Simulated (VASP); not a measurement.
# Mg in VASP: notebook, part 2 of 2

VASP 6.6.1. Earlier steps stand in the parts before.

## 4. Single point, PBE (atoms moved at random)

File INCAR:

```
ALGO = Fast
EDIFF = 1E-6
ENCUT = 520
GGA = PE
ISIF = 2
ISMEAR = -1
LASPH = T
LCHARG = T
LELF = T
LREAL = F
LVHAR = T
LWAVE = F
NBANDS = 10
NELM = 80
PREC = Accurate
SIGMA = 0.05
```

File KPOINTS:

```
k-points
0
Gamma
  10 10 10
```

File POSCAR:

```
Mg
1.0
    1.5926943142      0.9195424911      7.6998773267
   -1.5926943142      0.9195424911      7.6998773267
    0.0000000000     -1.8390849821      7.6998773267
Mg
3
Direct
    0.7654790000      0.7957600000      0.7756680000
    0.2114880000      0.2235670000      0.2248280000
    0.0111920000     -0.0040160000     -0.0056530000
```

Potentials or basis: VASP PAW PBE potentials, release 64 (Mg).

Launch:

```console
> cat potpaw_PBE.64/Mg/POTCAR > POTCAR
> mpirun -np 1 vasp_std > vasp.out
```

OUTCAR:

```text
EDIFF = 1E-6
   ENCUT = 520
   GGA = PE
   ISIF = 2
   ISMEAR = -1
   LASPH = T
   LREAL = F
   NELM = 80
   PREC = Accurate

 ion  position               nearest neighbor table
   1  0.765  0.796  0.776-   2 3.08   2 3.09   2 3.11   3 3.13   3 3.18   3 3.21
   2  0.211  0.224  0.225-   1 3.08   1 3.09   1 3.11   3 3.19   3 3.20   3 3.24
   3  0.011  0.996  0.994-   1 3.13   1 3.18   2 3.19   2 3.20   1 3.21   2 3.24

  LATTYP: Found a trigonal (rhomboedric) cell.
 ALAT       =     7.9164603465
 COS(alpha) =     0.9190470325

  Lattice vectors:

 A1 = (   1.5926943142,   0.9195424911,   7.6998773267)
 A2 = (  -1.5926943142,   0.9195424911,   7.6998773267)
 A3 = (   0.0000000000,  -1.8390849821,   7.6998773267)

Analysis of symmetry for initial positions (statically):
=====================================================================
 Subroutine PRICEL returns:
 Original cell was already a primitive cell.

 Routine SETGRP: Setting up the symmetry group for a
 trigonal (rhombohedral) supercell.

 Subroutine GETGRP returns: Found  1 space group operations
 (whereof  1 operations were pure point group operations)
 out of a pool of 12 trial point group operations.

The static configuration has the point symmetry C_1 .

Analysis of symmetry for dynamics (positions and initial velocities):
=====================================================================
 Subroutine PRICEL returns:
 Original cell was already a primitive cell.

 Routine SETGRP: Setting up the symmetry group for a
 trigonal (rhombohedral) supercell.

 Subroutine GETGRP returns: Found  1 space group operations
 (whereof  1 operations were pure point group operations)
 out of a pool of 12 trial point group operations.

The dynamic configuration has the point symmetry C_1 .

 Subroutine INISYM returns: Found  1 space group operations
 (whereof  1 operations are pure point group operations),
 and found     1 'primitive' translations

----------------------------------------------------------------------------------------

                                     Primitive cell

  volume of cell :      67.6611

  direct lattice vectors                    reciprocal lattice vectors
     1.592694314  0.919542491  7.699877327     0.313933437  0.181249554  0.043290733
    -1.592694314  0.919542491  7.699877327    -0.313933437  0.181249554  0.043290733
     0.000000000 -1.839084982  7.699877327     0.000000000 -0.362499109  0.043290733

  length of vectors
     7.916460346  7.916460346  7.916460346     0.365074912  0.365074912  0.365074912

  position of ions in fractional coordinates (direct lattice)
     0.765479000  0.795760000  0.775668000
     0.211488000  0.223567000  0.224828000
     0.011192000  0.995984000  0.994347000

  ion indices of the primitive-cell ions
   primitive index   ion index
                 1           1
                 2           2
                 3           3

----------------------------------------------------------------------------------------

 KPOINTS: k-points

Automatic generation of k-mesh.
 Grid dimensions read from file:
[... 26 lines left out ...]
  0.200000  0.000000 -0.000000      2.000000
  0.000000  0.200000 -0.000000      2.000000
[... 16 lines left out ...]
 -0.100000 -0.200000  0.000000      2.000000
  0.100000  0.000000  0.200000      2.000000
 [... further k-points ...]
   k-points           NKPTS =    504   k-points in BZ     NKDIM =    504   number of bands    NBANDS=     10
   number of dos      NEDOS =    301   number of ions     NIONS =      3
   total plane-waves  NPLWV = 216000
   dimension x,y,z NGX =    60 NGY =   60 NGZ =   60
   dimension x,y,z NGXF=   120 NGYF=  120 NGZF=  120
   ions per type =               3
   NGX,Y,Z   is equivalent  to a cutoff of  12.60, 12.60, 12.60 a.u.
   NGXF,Y,Z  is equivalent  to a cutoff of  25.20, 25.20, 25.20 a.u.
 SYSTEM =  unknown system
   PREC   = accura    normal or accurate (medium, high low for compatibility)
   ISTART =      0    job   : 0-new  1-cont  2-samecut
   ICHARG =      2    charge: 1-file 2-atom 10-const
   ISPIN  =      1    spin polarized calculation?
   LNONCOLLINEAR =      F non collinear calculations
   LSORBIT =      F    spin-orbit coupling
   LASPH  =      T    aspherical Exc in radial PAW
   ENCUT  =  520.0 eV  38.22 Ry    6.18 a.u.  14.72 14.72 14.72*2*pi/ulx,y,z
   NELM   =     80;   NELMIN=  2; NELMDL= -5     # of ELM steps
   EDIFF  = 0.1E-05   stopping-criterion for ELM
   LREAL  =      F    real-space projection
   EDIFFG = 0.1E-04   stopping-criterion for IOM
   NSW    =      0    number of steps for IOM
   IBRION =     -1    ionic relax: 0-MD 1-quasi-New 2-CG
   NFREE  =      0    steps in history (QN), initial steepest desc. (CG)
   ISIF   =      2    stress and relaxation
   ISYM   =      2    0-nonsym 1-usesym 2-fastsym
   POTIM  = 0.5000    time-step for ionic-motion
   TEBEG  =    0.0;   TEEND  =   0.0 temperature during run
   PSTRESS=    0.0 pullay stress
   NELECT =       6.0000    total number of electrons
   NUPDOWN=      -1.0000    fix difference up-down
   EMIN   =  10.00;   EMAX   =-10.00  energy-range for DOS
   EFERMI =   0.00;   METHOD = LEGACY
   ISMEAR =    -1;   SIGMA  =   0.05  broadening in eV -4-tet -1-fermi 0-gaus
   EFERMI_NEDOS =   21; number of points for ismear=-14 and -15
   IALGO  =     68    algorithm
   IMIX   =      4    mixing-type and parameters
     AMIX     =   0.40;   BMIX     =  1.00
     AMIX_MAG =   1.60;   BMIX_MAG =  1.00
  volume/ion in A,a.u.               =      22.55       152.20
  Fermi-wavevector in a.u.,A,eV,Ry     =   0.730038  1.379572  7.251300  0.532956
  Thomas-Fermi vector in A             =   1.821909
   LORBIT       =      0    0 simple, 1 ext, 2 COOP (PROOUT), +10 PAW based schemes
   GGA     = PE    functional components
   LHFCALC =     F    Hartree Fock is set to
   AEXX    =    0.0000 exact exchange contribution
   IVDW    =     0    specifies the selected vdW correction
   LEPSILON=     F    determine dielectric tensor
   LRPA    =     F    only Hartree local field effects (RPA)
 non-spin polarized calculation
 RMM-DIIS sequential band-by-band and
  energy-cutoff  :      520.00
  volume of cell :       67.66
 maximum number of plane-waves:      1840
   NGX = 29   NGY = 29   NGZ = 29

 number of electron       6.0000000 magnetization

 Free energy of the ion-electron system (eV)
  ---------------------------------------------------
  ext. energy  EPLUGINS =         0.00000000
  ---------------------------------------------------
  free energy    TOTEN  =        -4.49319541 eV

  energy without entropy =       -4.48010146  energy(sigma->0) =       -4.48664843

 E-fermi :   2.7684     XC(G=0):  -8.5452

 val. band max:        2.7674365730   @ k =   0.5000   0.2000  -0.1000
 cond. band min:       2.7694344780   @ k =  -0.2000   0.5000   0.1000
 fundamental gap:      0.0019979050
 Fermi energy:         2.7684090477

 k-point     1 :       0.0000    0.0000    0.0000
  band No.  band energies     occupation
      1      -4.2867      2.00000
      2      -1.8251      2.00000
      3      -1.7103      2.00000
      4       5.4427      0.00000
      5       5.5011      0.00000
      6      13.8657      0.00000
      7      13.8669      0.00000
      8      14.0420      0.00000
      9      14.0471      0.00000
     10      14.2740      0.00000
[... 287 lines left out ...]
 k-point    24 :       0.1000    0.0000    0.2000
  band No.  band energies     occupation
      1      -3.6684      2.00000
      2      -1.6623      2.00000
      3      -0.6725      2.00000
      4       5.0768      0.00000
      5       6.8956      0.00000
      6       9.5413      0.00000
      7       9.9996      0.00000
      8      10.0881      0.00000
      9      11.1990      0.00000
     10      12.8771      0.00000

 [... further k-points ...]

------------------------ aborting loop because EDIFF is reached ----------------------------------------

  FORCE on cell =-STRESS in cart. coord.  units (eV):
  Direction    XX          YY          ZZ          XY          YZ          ZX
  --------------------------------------------------------------------------------------
  -------------------------------------------------------------------------------------
  Total        0.0730362      0.1183549      0.7051662      0.0332151      0.0140956      0.0010467
  in kB        1.7294560      2.8025760     16.6979360      0.7865138      0.3337758      0.0247861
  external PRESSURE =       7.0766560 kB  Pullay stress =       0.0000000 kB

 VOLUME and BASIS-vectors are now :
 -----------------------------------------------------------------------------
  energy-cutoff  :      520.00
  volume of cell :       67.66
      direct lattice vectors                 reciprocal lattice vectors
     1.592694314  0.919542491  7.699877327     0.313933437  0.181249554  0.043290733
    -1.592694314  0.919542491  7.699877327    -0.313933437  0.181249554  0.043290733
     0.000000000 -1.839084982  7.699877327     0.000000000 -0.362499109  0.043290733

 POSITION                                       TOTAL-FORCE (eV/Angst)
 -----------------------------------------------------------------------------------
     -0.04823      0.00911     17.99390         0.039789     -0.005023     -0.154754
     -0.01924     -0.01343      5.08102         0.001403      0.019780      0.229294
     -1.56847     -0.90255     15.41148        -0.041191     -0.014758     -0.074540
 -----------------------------------------------------------------------------------
    total drift:                                0.000003      0.000001      0.000000

  FREE ENERGIE OF THE ION-ELECTRON SYSTEM (eV)
  ---------------------------------------------------
  free  energy   TOTEN  =        -4.4931954082 eV

  energy  without entropy=       -4.4801014591  energy(sigma->0) =       -4.48664843
```

OSZICAR:

```text
N       E                     dE             d eps       ncg     rms          rms(c)
DAV:   1     0.148525275718E+01    0.14853E+01   -0.19964E+03 10080   0.424E+02
DAV:   2    -0.437059277816E+01   -0.58558E+01   -0.56356E+01 13068   0.434E+01
DAV:   3    -0.451395554169E+01   -0.14336E+00   -0.14144E+00 13204   0.534E+00
DAV:   4    -0.451467451550E+01   -0.71897E-03   -0.71803E-03 12490   0.385E-01
DAV:   5    -0.451467957351E+01   -0.50580E-05   -0.50582E-05 12212   0.338E-02    0.116E+00
RMM:   6    -0.450434287905E+01    0.10337E-01   -0.93575E-04 10343   0.254E-01    0.740E-01
RMM:   7    -0.449333864346E+01    0.11004E-01   -0.29082E-03 10640   0.443E-01    0.467E-02
RMM:   8    -0.449319536939E+01    0.14327E-03   -0.16104E-04 11435   0.110E-01    0.203E-02
RMM:   9    -0.449319516102E+01    0.20838E-06   -0.14799E-05 11878   0.248E-02    0.291E-03
RMM:  10    -0.449319540821E+01   -0.24720E-06   -0.17686E-06 11498   0.849E-03
   1 F= -.44931954E+01 E0= -.44866484E+01  d E =-.130939E-01
```

stdout:

```text
POSCAR found type information on POSCAR Mg
 POSCAR found :  1 types and       3 ions
 scaLAPACK will be used
 LDA part: xc-table for (Slater+PW92), standard interpolation
 POSCAR, INCAR and KPOINTS ok, starting setup
 FFT: planning ... GRIDC
 FFT: planning ... GRID_SOFT
 FFT: planning ... GRID
 WAVECAR not read
 entering main loop
```

It took 21 min on 1 thread of Intel Xeon 8259CL, shared host; peak memory 0.7 GiB.

Results:

```yaml
Free_energy: -4.4932 eV
Pressure: 0.7 GPa
Largest_force: 0.230 eV/Å
Band_gap_on_the_k_mesh: zero (bands 3 and 4 overlap by 1.73 eV)
```

Forces in eV/Å, atoms in the order of the input:
```
Mg   0.040 -0.005 -0.155
Mg   0.001  0.020  0.229
Mg  -0.041 -0.015 -0.075
```

Levels at points of the mesh, in eV from the Fermi level:
| k point | band 1 | band 2 | band 3 | band 4 | band 5 | band 6 |
| --- | --- | --- | --- | --- | --- | --- |
| (0.00, 0.00, 0.00) | -7.06 | -4.59 | -4.48 | 2.67 | 2.73 | 11.10 |
| (0.50, 0.00, 0.00) | -2.18 | -2.15 | -0.89 | -0.13 | 0.93 | 1.24 |
| (0.00, 0.50, 0.00) | -2.18 | -2.15 | -0.88 | -0.15 | 0.92 | 1.24 |
| (0.00, 0.00, 0.50) | -2.18 | -2.15 | -0.89 | -0.13 | 0.94 | 1.24 |
| (0.50, 0.50, 0.00) | -2.01 | -1.93 | -1.40 | -0.83 | 1.88 | 2.26 |
| (0.50, 0.00, 0.50) | -2.01 | -1.93 | -1.39 | -0.84 | 1.85 | 2.28 |
| (0.00, 0.50, 0.50) | -2.01 | -1.93 | -1.40 | -0.83 | 1.87 | 2.27 |
| (0.50, 0.50, 0.50) | -6.49 | -6.34 | -1.71 | -1.21 | 7.82 | 7.82 |

Caveat: the cell differs from its parent crystal (atoms moved at random).

## 5. The runs side by side

```csv
cell,gap on the mesh (eV),pressure (GPa),largest force (eV/Å)
"a = 8.021 Å, angles 23.2°, 3 atoms, atomic positions A",none,-0.8,0.02
"a = 8.072 Å, angles 23.2°, 3 atoms, atomic positions A",none,-1.4,0.01
"a = 7.916 Å, angles 23.2°, 3 atoms, atomic positions B",none,0.7,0.23
```

Alike in all rows: task single point; level PBE; potentials or basis VASP PAW PBE potentials, release 64 (Mg); no spin polarisation; k mesh 10 × 10 × 10; cutoff (eV) 520; smearing fermi-dirac 0.05 eV.

Total energies depend on the potentials used, so only differences within one code and one set of settings carry meaning.
